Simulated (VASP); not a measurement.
# ZnCu (P4/mmm) in VASP: a series of runs

ZnCu is run at these levels: PBEsol; tasks: single point.

All numbers are computed with VASP 6.6.1; they aren't measurements. Logs are shortened: lines on timing, memory, paths and dates and some standing lists are left out, and cuts for length are marked.

**1. The cell of the first run**

The structure is tetragonal, space group P4/mmm (No. 123). Conventional cell: a = 2.709 Å, b = 2.709 Å, c = 3.181 Å, α = 90.00°, β = 90.00°, γ = 90.00°. Zn (site symmetry 4/mmm) has 8 Cu at 2.49 Å and 6 Zn at 2.71 to 3.18 Å within 3.3 Å. Cu (site symmetry 4/mmm) has 8 Zn at 2.49 Å and 6 Cu at 2.71 to 3.18 Å within 3.3 Å.

**2. Single point, PBEsol (strain -0.080 along x and y, +0.080 along z)**

Contents of INCAR:

```
SYSTEM = ZnCu
PREC = Accurate ; ENCUT = 520
EDIFF = 1E-7 ; ISMEAR = 0
SIGMA = 0.15 ; LREAL = .False.
LASPH = .True. ; NELM = 80
ALGO = Fast ; ISIF = 2
LWAVE = .False. ; LCHARG = .False.
GGA = PS ; NBANDS = 18
```

Contents of KPOINTS:

```
regular mesh
0
Gamma
  16 16 16
  0 0 0
```

Contents of POSCAR:

```
ZnCu
1.0
    2.7094000000      0.0000000000      0.0000000000
    0.0000000000      2.7094000000      0.0000000000
    0.0000000000      0.0000000000      3.1806000000
Zn Cu
1 1
Direct
    0.5000000000      0.5000000000      0.5000000000
    0.0000000000      0.0000000000      0.0000000000
```

Potentials or basis: VASP PAW PBE potentials, release 64 (Zn, Cu).

Command:

```console
> cat potpaw_PBE.64/Zn/POTCAR potpaw_PBE.64/Cu/POTCAR > POTCAR
> mpirun -np 1 vasp_std > vasp.out
```

OUTCAR:

```text
SYSTEM = ZnCu
   PREC = Accurate
   ENCUT = 520
   EDIFF = 1E-7
   ISMEAR = 0
   LREAL = .False.
   LASPH = .True.
   NELM = 80
   ISIF = 2
   GGA = PS

 ion  position               nearest neighbor table
   1  0.500  0.500  0.500-   2 2.49   2 2.49   2 2.49   2 2.49   2 2.49   2 2.49   2 2.49   2 2.49

   2  0.000  0.000  0.000-   1 2.49   1 2.49   1 2.49   1 2.49   1 2.49   1 2.49   1 2.49   1 2.49

  LATTYP: Found a simple tetragonal cell.
 ALAT       =     2.7094000000
 C/A-ratio  =     1.1739130435

  Lattice vectors:

 A1 = (   2.7094000000,   0.0000000000,   0.0000000000)
 A2 = (   0.0000000000,   2.7094000000,   0.0000000000)
 A3 = (   0.0000000000,   0.0000000000,   3.1806000000)

Analysis of symmetry for initial positions (statically):
=====================================================================
 Subroutine PRICEL returns:
 Original cell was already a primitive cell.

 Routine SETGRP: Setting up the symmetry group for a
 simple tetragonal supercell.

 Subroutine GETGRP returns: Found 16 space group operations
 (whereof 16 operations were pure point group operations)
 out of a pool of 16 trial point group operations.

The static configuration has the point symmetry D_4h.

Analysis of symmetry for dynamics (positions and initial velocities):
=====================================================================
 Subroutine PRICEL returns:
 Original cell was already a primitive cell.

 Routine SETGRP: Setting up the symmetry group for a
 simple tetragonal supercell.

 Subroutine GETGRP returns: Found 16 space group operations
 (whereof 16 operations were pure point group operations)
 out of a pool of 16 trial point group operations.

The dynamic configuration has the point symmetry D_4h.

 Subroutine INISYM returns: Found 16 space group operations
 (whereof 16 operations are pure point group operations),
 and found     1 'primitive' translations

----------------------------------------------------------------------------------------

                                     Primitive cell

  volume of cell :      23.3483

  direct lattice vectors                    reciprocal lattice vectors
     2.709400000  0.000000000  0.000000000     0.369085406  0.000000000  0.000000000
     0.000000000  2.709400000  0.000000000     0.000000000  0.369085406  0.000000000
     0.000000000  0.000000000  3.180600000     0.000000000  0.000000000  0.314406087

  length of vectors
     2.709400000  2.709400000  3.180600000     0.369085406  0.369085406  0.314406087

  position of ions in fractional coordinates (direct lattice)
     0.500000000  0.500000000  0.500000000
     0.000000000  0.000000000  0.000000000

  ion indices of the primitive-cell ions
   primitive index   ion index
                 1           1
                 2           2

----------------------------------------------------------------------------------------

 KPOINTS: regular mesh

Automatic generation of k-mesh.
 Grid dimensions read from file:
 generate k-points for:   16   16   16

 Generating k-lattice:

  Cartesian coordinates                     Fractional coordinates (reciprocal lattice)
     0.023067838  0.000000000  0.000000000     0.062500000  0.000000000  0.000000000
     0.000000000  0.023067838  0.000000000     0.000000000  0.062500000  0.000000000
     0.000000000  0.000000000  0.019650380     0.000000000  0.000000000  0.062500000

  Length of vectors
     0.023067838  0.023067838  0.019650380

  Shift w.r.t. Gamma in fractional coordinates (k-lattice)
     0.000000000  0.000000000  0.000000000

 Subroutine IBZKPT returns following result:
 ===========================================

 Found    405 irreducible k-points:

 Following reciprocal coordinates:
            Coordinates               Weight
  0.000000  0.000000  0.000000      1.000000
  0.062500  0.000000  0.000000      4.000000
  0.125000  0.000000  0.000000      4.000000
  0.187500  0.000000  0.000000      4.000000
  0.250000  0.000000  0.000000      4.000000
  0.312500  0.000000  0.000000      4.000000
[... 16 lines left out ...]
  0.437500  0.125000  0.000000      8.000000
  0.500000  0.125000  0.000000      4.000000
 [... further k-points ...]
   k-points           NKPTS =    405   k-points in BZ     NKDIM =    405   number of bands    NBANDS=     18
   number of dos      NEDOS =    301   number of ions     NIONS =      2
   total plane-waves  NPLWV =   9600
   dimension x,y,z NGX =    20 NGY =   20 NGZ =   24
   dimension x,y,z NGXF=    40 NGYF=   40 NGZF=   48
   ions per type =               1   1
   NGX,Y,Z   is equivalent  to a cutoff of  12.27, 12.27, 12.54 a.u.
   NGXF,Y,Z  is equivalent  to a cutoff of  24.54, 24.54, 25.09 a.u.
 SYSTEM =  ZnCu
   PREC   = accura    normal or accurate (medium, high low for compatibility)
   ISTART =      0    job   : 0-new  1-cont  2-samecut
   ICHARG =      2    charge: 1-file 2-atom 10-const
   ISPIN  =      1    spin polarized calculation?
   LNONCOLLINEAR =      F non collinear calculations
   LSORBIT =      F    spin-orbit coupling
   LASPH  =      T    aspherical Exc in radial PAW
   ENCUT  =  520.0 eV  38.22 Ry    6.18 a.u.   5.04  5.04  5.91*2*pi/ulx,y,z
   NELM   =     80;   NELMIN=  2; NELMDL= -5     # of ELM steps
   EDIFF  = 0.1E-06   stopping-criterion for ELM
   LREAL  =      F    real-space projection
   EDIFFG = 0.1E-05   stopping-criterion for IOM
   NSW    =      0    number of steps for IOM
   IBRION =     -1    ionic relax: 0-MD 1-quasi-New 2-CG
   NFREE  =      0    steps in history (QN), initial steepest desc. (CG)
   ISIF   =      2    stress and relaxation
   ISYM   =      2    0-nonsym 1-usesym 2-fastsym
   POTIM  = 0.5000    time-step for ionic-motion
   TEBEG  =    0.0;   TEEND  =   0.0 temperature during run
   PSTRESS=    0.0 pullay stress
   NELECT =      23.0000    total number of electrons
   NUPDOWN=      -1.0000    fix difference up-down
   EMIN   =  10.00;   EMAX   =-10.00  energy-range for DOS
   EFERMI =   0.00;   METHOD = LEGACY
   ISMEAR =     0;   SIGMA  =   0.15  broadening in eV -4-tet -1-fermi 0-gaus
   EFERMI_NEDOS =   21; number of points for ismear=-14 and -15
   IALGO  =     68    algorithm
   IMIX   =      4    mixing-type and parameters
     AMIX     =   0.40;   BMIX     =  1.00
     AMIX_MAG =   1.60;   BMIX_MAG =  1.00
  volume/ion in A,a.u.               =      11.67        78.78
  Fermi-wavevector in a.u.,A,eV,Ry     =   1.628917  3.078207 36.101307  2.653371
  Thomas-Fermi vector in A             =   2.721469
   LORBIT       =      0    0 simple, 1 ext, 2 COOP (PROOUT), +10 PAW based schemes
   GGA     = PS    functional components
   LHFCALC =     F    Hartree Fock is set to
   AEXX    =    0.0000 exact exchange contribution
   IVDW    =     0    specifies the selected vdW correction
   LEPSILON=     F    determine dielectric tensor
   LRPA    =     F    only Hartree local field effects (RPA)
 non-spin polarized calculation
 RMM-DIIS sequential band-by-band and
 Gauss-broadening in eV      SIGMA  =   0.15
  energy-cutoff  :      520.00
  volume of cell :       23.35
 maximum number of plane-waves:       642
   NGX = 11   NGY = 11   NGZ = 11

 number of electron      23.0000013 magnetization

 Free energy of the ion-electron system (eV)
  ---------------------------------------------------
  ext. energy  EPLUGINS =         0.00000000
  ---------------------------------------------------
  free energy    TOTEN  =        -6.05852204 eV

  energy without entropy =       -6.05342264  energy(sigma->0) =       -6.05597234

 E-fermi :   6.2774     XC(G=0): -13.0800

 val. band max:        6.2593342846   @ k =   0.1875   0.0625   0.2500
 cond. band min:       6.2965761011   @ k =   0.3750   0.1875   0.3750
 fundamental gap:      0.0372418166
 Fermi energy:         6.2774215768

 k-point     1 :       0.0000    0.0000    0.0000
  band No.  band energies     occupation
      1      -4.8403      2.00000
      2      -1.9690      2.00000
      3      -1.9290      2.00000
      4      -1.0901      2.00000
      5      -1.0901      2.00000
      6      -0.8835      2.00000
[... 10 lines left out ...]
     17      21.8611      0.00000
     18      28.8189      0.00000

 k-point     2 :       0.0625    0.0000    0.0000
  band No.  band energies     occupation
      1      -4.7560      2.00000
      2      -1.9516      2.00000
      3      -1.9100      2.00000
      4      -1.1048      2.00000
      5      -1.0848      2.00000
      6      -0.8948      2.00000
[... 10 lines left out ...]
     17      22.4641      0.00000
     18      28.3247      0.00000

 k-point     3 :       0.1250    0.0000    0.0000
  band No.  band energies     occupation
      1      -4.5056      2.00000
      2      -1.9081      2.00000
      3      -1.8478      2.00000
      4      -1.1463      2.00000
      5      -1.0696      2.00000
      6      -0.9270      2.00000
[... 10 lines left out ...]
     17      24.3127      0.00000
     18      26.7600      0.00000

 k-point     4 :       0.1875    0.0000    0.0000
  band No.  band energies     occupation
      1      -4.0971      2.00000
      2      -1.8489      2.00000
      3      -1.7422      2.00000
      4      -1.2078      2.00000
      5      -1.0467      2.00000
      6      -0.9748      2.00000
[... 10 lines left out ...]
     17      24.8580      0.00000
     18      25.5548      0.00000

 k-point     5 :       0.2500    0.0000    0.0000
  band No.  band energies     occupation
      1      -3.5499      2.00000
      2      -1.7780      2.00000
      3      -1.5999      2.00000
      4      -1.2796      2.00000
      5      -1.0306      2.00000
      6      -1.0194      2.00000
[... 10 lines left out ...]
     17      22.9775      0.00000
     18      23.8200      0.00000

 k-point     6 :       0.3125    0.0000    0.0000
  band No.  band energies     occupation
      1      -2.9125      2.00000
      2      -1.7000      2.00000
      3      -1.4096      2.00000
      4      -1.3504      2.00000
      5      -1.0859      2.00000
      6      -0.9918      2.00000
[... 10 lines left out ...]
     17      21.6499      0.00000
     18      22.2907      0.00000

 k-point     7 :       0.3750    0.0000    0.0000
  band No.  band energies     occupation
      1      -2.3213      2.00000
      2      -1.6203      2.00000
      3      -1.4098      2.00000
      4      -1.1324      2.00000
      5      -1.0902      2.00000
      6      -0.9681      2.00000
[... 10 lines left out ...]
     17      20.7470      0.00000
     18      22.2946      0.00000

 k-point     8 :       0.4375    0.0000    0.0000
  band No.  band energies     occupation
      1      -1.9902      2.00000
      2      -1.5531      2.00000
      3      -1.4491      2.00000
      4      -1.1632      2.00000
      5      -0.9521      2.00000
      6      -0.5304      2.00000
[... 10 lines left out ...]
     17      20.1630      0.00000
     18      22.9571      0.00000
[... 229 lines left out ...]
     17      25.1462      0.00000
     18      25.3543      0.00000

 k-point    20 :       0.2500    0.1250    0.0000
  band No.  band energies     occupation
      1      -3.2506      2.00000
      2      -1.6973      2.00000
      3      -1.5753      2.00000
      4      -1.2919      2.00000
      5      -1.0942      2.00000
      6      -1.0511      2.00000
[... 10 lines left out ...]
     17      23.6543      0.00000
     18      24.5953      0.00000

 k-point    21 :       0.3125    0.1250    0.0000
  band No.  band energies     occupation
      1      -2.6544      2.00000
      2      -1.6332      2.00000
      3      -1.4496      2.00000
      4      -1.3667      2.00000
      5      -1.0828      2.00000
      6      -1.0057      2.00000
[... 10 lines left out ...]
     17      22.0887      0.00000
     18      22.7985      0.00000

 k-point    22 :       0.3750    0.1250    0.0000
  band No.  band energies     occupation
      1      -2.1288      2.00000
      2      -1.5754      2.00000
      3      -1.4296      2.00000
      4      -1.4093      2.00000
      5      -1.0730      2.00000
      6      -0.6970      2.00000
[... 10 lines left out ...]
     17      20.6663      0.00000
     18      21.2088      0.00000

 k-point    23 :       0.4375    0.1250    0.0000
  band No.  band energies     occupation
      1      -1.8201      2.00000
      2      -1.5341      2.00000
      3      -1.4712      2.00000
      4      -1.4389      2.00000
      5      -1.0666      2.00000
      6      -0.0740      2.00000
[... 10 lines left out ...]
     17      19.3783      0.00000
     18      19.8148      0.00000

 k-point    24 :       0.5000    0.1250    0.0000
  band No.  band energies     occupation
      1      -1.7202      2.00000
      2      -1.5187      2.00000
      3      -1.4858      2.00000
      4      -1.4654      2.00000
      5      -1.0643      2.00000
      6       0.4145      2.00000
[... 10 lines left out ...]
     17      18.3680      0.00000
     18      18.9745      0.00000

 [... further k-points ...]

------------------------ aborting loop because EDIFF is reached ----------------------------------------

  FORCE on cell =-STRESS in cart. coord.  units (eV):
  Direction    XX          YY          ZZ          XY          YZ          ZX
  --------------------------------------------------------------------------------------
  -------------------------------------------------------------------------------------
  Total        1.3545893      1.3545893      1.3150428      0.0000000      0.0000000      0.0000000
  in kB       92.9528911     92.9528911     90.2391856      0.0000000      0.0000000      0.0000000
  external PRESSURE =      92.0483226 kB  Pullay stress =       0.0000000 kB

 VOLUME and BASIS-vectors are now :
 -----------------------------------------------------------------------------
  energy-cutoff  :      520.00
  volume of cell :       23.35
      direct lattice vectors                 reciprocal lattice vectors
     2.709400000  0.000000000  0.000000000     0.369085406  0.000000000  0.000000000
     0.000000000  2.709400000  0.000000000     0.000000000  0.369085406  0.000000000
     0.000000000  0.000000000  3.180600000     0.000000000  0.000000000  0.314406087

 POSITION                                       TOTAL-FORCE (eV/Angst)
 -----------------------------------------------------------------------------------
      1.35470      1.35470      1.59030         0.000000      0.000000      0.000000
      0.00000      0.00000      0.00000         0.000000      0.000000      0.000000
 -----------------------------------------------------------------------------------
    total drift:                               -0.000000      0.000000      0.000000

  FREE ENERGIE OF THE ION-ELECTRON SYSTEM (eV)
  ---------------------------------------------------
  free  energy   TOTEN  =        -6.0585220384 eV

  energy  without entropy=       -6.0534226410  energy(sigma->0) =       -6.05597234
```

It took 2.5 min on 1 thread of Oxide Virtual Turin-like, shared host; peak memory 0.24 GiB.

What came out:

* Free energy: -6.0585 eV
* Pressure: 9.2 GPa
* Band gap on the k mesh: zero (an odd number of electrons rules out a gap without spin polarisation)

Stress tensor (GPa, compression positive):
```
9.30 0.00 0.00
0.00 9.30 0.00
0.00 0.00 9.02
```

Caveat: the cell differs from its parent crystal (strain -0.080 along x and y, +0.080 along z); the cell stands under pressure; the PAW data sets were made with another functional, which shifts forces and pressure a little.

**3. Single point, PBEsol (strain -0.040 along x and y, +0.080 along z)**

Contents of INCAR:

```
  ALGO = Fast
  EDIFF = 1E-7
  ENCUT = 520
  GGA = PS
  ISIF = 2
  ISMEAR = 0
  LASPH = True
  LCHARG = False
  LREAL = False
  LWAVE = False
  NBANDS = 18
  NELM = 100
  PREC = Accurate
  SIGMA = 0.15
```

Contents of KPOINTS:

```
k-points
0
Gamma
  16 16 16
```

Contents of POSCAR:

```
ZnCu
1.0
    2.8272000000      0.0000000000      0.0000000000
    0.0000000000      2.8272000000      0.0000000000
    0.0000000000      0.0000000000      3.1806000000
Zn Cu
1 1
Direct
    0.5000000000      0.5000000000      0.5000000000
    0.0000000000      0.0000000000      0.0000000000
```

Potentials or basis: VASP PAW PBE potentials, release 64 (Zn, Cu).

Command:

```console
> cat potpaw_PBE.64/Zn/POTCAR potpaw_PBE.64/Cu/POTCAR > POTCAR
> mpirun -np 1 vasp_std > vasp.out
```

Wall time 3.3 min (1 thread of Oxide Virtual Turin-like, shared host); peak memory 0.26 GiB.

Results (log left out):

- Free energy: -6.0886 eV
- Pressure: -3.3 GPa
- Band gap on the k mesh: zero (an odd number of electrons rules out a gap without spin polarisation)

Stress tensor (GPa, compression positive):
```
-3.42  0.00  0.00
 0.00 -3.42  0.00
 0.00  0.00 -2.92
```

Levels at points of the mesh, in eV from the Fermi level:
```csv
k point,band 9,band 10,band 11,band 12,band 13,band 14,band 15,band 16
"(0.00, 0.00, 0.00)",-2.75,-2.75,-2.64,3.68,7.66,7.66,8.97,12.43
"(0.50, 0.00, 0.00)",-3.56,-3.16,-2.83,-1.73,9.86,10.25,11.65,12.58
"(0.50, 0.50, 0.00)",-2.97,-2.35,-1.36,-1.36,2.54,2.98,12.20,13.66
"(0.00, 0.00, 0.50)",-3.15,-3.15,-2.69,-2.48,12.28,12.28,13.08,13.08
"(0.50, 0.00, 0.50)",-2.80,-2.55,-2.26,-2.03,1.44,1.80,15.09,16.62
"(0.50, 0.50, 0.50)",-2.59,-2.34,3.99,4.23,4.23,4.23,4.23,4.74
```

Caveat: the cell differs from its parent crystal (strain -0.040 along x and y, +0.080 along z); the cell stands under tension; the PAW data sets were made with another functional, which shifts forces and pressure a little.

**4. Single point, PBEsol (strain +0.080 along x and y, -0.040 along z)**

Contents of INCAR:

```
  ALGO = Fast
  EDIFF = 1E-6
  ENCUT = 520
  GGA = PS
  ISIF = 2
  ISMEAR = 0
  LASPH = T
  LCHARG = T
  LELF = T
  LREAL = F
  LVHAR = T
  LWAVE = F
  NBANDS = 18
  NELM = 100
  PREC = Accurate
  SIGMA = 0.15
```

KPOINTS is that of step 3.

Contents of POSCAR:

```
ZnCu
1.0
    3.1806000000      0.0000000000      0.0000000000
    0.0000000000      3.1806000000      0.0000000000
    0.0000000000      0.0000000000      2.8272000000
Zn Cu
1 1
Direct
    0.5000000000      0.5000000000      0.5000000000
    0.0000000000      0.0000000000      0.0000000000
```

Command:

```console
> cat potpaw_PBE.64/Zn/POTCAR potpaw_PBE.64/Cu/POTCAR > POTCAR
> mpirun -np 1 vasp_std > vasp.out
```

It took 2.9 min on 1 thread of Oxide Virtual Turin-like, shared host; peak memory 0.28 GiB.

Results (log left out):

| Quantity | Value |
| --- | --- |
| Free energy | -5.8965 eV |
| Pressure | -12.9 GPa |
| Band gap on the k mesh | zero (an odd number of electrons rules out a gap without spin polarisation) |

Stress tensor (GPa, compression positive):
```
-13.72   0.00   0.00
  0.00 -13.72   0.00
  0.00   0.00 -11.39
```

Levels at points of the mesh, in eV from the Fermi level:
```tsv
k point	band 8	band 9	band 10	band 11	band 12	band 13	band 14	band 15	band 16	band 17
(0.00, 0.00, 0.00)	-3.19	-2.60	-2.46	-2.46	4.61	4.61	8.58	8.94	9.64	13.38
(0.50, 0.00, 0.00)	-3.38	-3.08	-2.74	-2.50	-2.11	9.29	9.91	11.33	12.33	12.93
(0.50, 0.50, 0.00)	-2.56	-2.56	-2.42	-2.01	-2.01	0.65	0.94	14.80	16.71	16.80
(0.00, 0.00, 0.50)	-3.19	-3.10	-3.10	-2.65	-1.42	10.42	10.42	10.95	10.95	12.10
(0.50, 0.00, 0.50)	-2.78	-2.68	-2.25	-1.39	-1.16	1.68	2.20	11.97	13.64	13.66
(0.50, 0.50, 0.50)	-3.74	-2.38	-2.20	3.19	3.57	3.79	4.34	4.34	4.54	4.54
```

Caveat: the cell differs from its parent crystal (strain +0.080 along x and y, -0.040 along z); the cell stands under tension; the PAW data sets were made with another functional, which shifts forces and pressure a little.

**5. The runs side by side**

```tsv
cell	further INCAR settings	gap on the mesh (eV)	pressure (GPa)
a = 2.709, b = 2.709, c = 3.181 Å, 2 atoms	ALGO = Fast; EDIFF = 1e-07; NBANDS = 18	none	9.2
a = 2.827, b = 2.827, c = 3.181 Å, 2 atoms	ALGO = Fast; EDIFF = 1e-07; NBANDS = 18	none	-3.3
a = 3.181, b = 3.181, c = 2.827 Å, 2 atoms	ALGO = Fast; EDIFF = 1e-06; NBANDS = 18	none	-12.9
```

Alike in all rows: task single point; level PBEsol; potentials or basis VASP PAW PBE potentials, release 64 (Zn, Cu); no spin polarisation; k mesh 16 × 16 × 16; cutoff (eV) 520; smearing gaussian 0.15 eV.

Caveats: the PAW data sets were made with another functional, which shifts forces and pressure a little; the cell stands under tension (at least some runs); the cell stands under pressure (at least some runs).

Total energies depend on the potentials used, so only differences within one code and one set of settings carry meaning.

The gap in the log of VASP goes by the Fermi energy; the results here count the filled bands.